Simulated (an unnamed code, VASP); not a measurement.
## CsI in VASP and in the unnamed code

```xyz
2
Lattice="4.5667 0.0000 0.0000 0.0000 4.5667 0.0000 0.0000 0.0000 4.5667" Properties=species:S:1:pos:R:3 pbc="T T T"
Cs    0.0000    0.0000    0.0000
I     2.2833    2.2833    2.2833
```

Alike in both runs: task single point; functional PBE; k mesh 2 × 2 × 2; occupations fermi-dirac, width 0.03 eV; no spin polarisation.

|  | VASP | unnamed code |
| --- | --- | --- |
| version | VASP 6.6.1 | unnamed code |
| potentials or method | VASP PAW PBE potentials, release 64 (Cs_sv, I), cutoff 500 eV | all-electron LAPW, scalar-relativistic |

The unnamed code gave:

- gap on the k mesh at the Fermi level (eV): 3.83
- least direct gap on the mesh (eV): 3.92
- pressure (GPa): 1.6

What did VASP give for the same quantities?

gap on the k mesh at the Fermi level (eV): 3.81; least direct gap on the mesh (eV): 3.91; pressure (GPa): 1.7.

The unnamed code ran all-electron here, and VASP with PAW potentials.

The k mesh is coarse, so the values compare programs but aren't converged. Neither program's run includes spin-orbit coupling.

Cost of the runs:

|  | VASP | unnamed code |
| --- | --- | --- |
| wall time | not given | 1.5 s |
| run on | 1 core | 1 thread |
| processor | Intel Xeon 8259CL | Arm Neoverse V2 |
| launch command | `mpirun -np 1 vasp_std > vasp.out` | `dft run input.yaml --threads 1 --pin off --max-ram 3072MiB --backend cpu --events-out ev --progress --plain --runs-dir out` |

Each run was timed once on a shared host, so it is rough. A run may also have computed things that aren't shown. The unnamed code was a development build. These times show the scale of the cost.
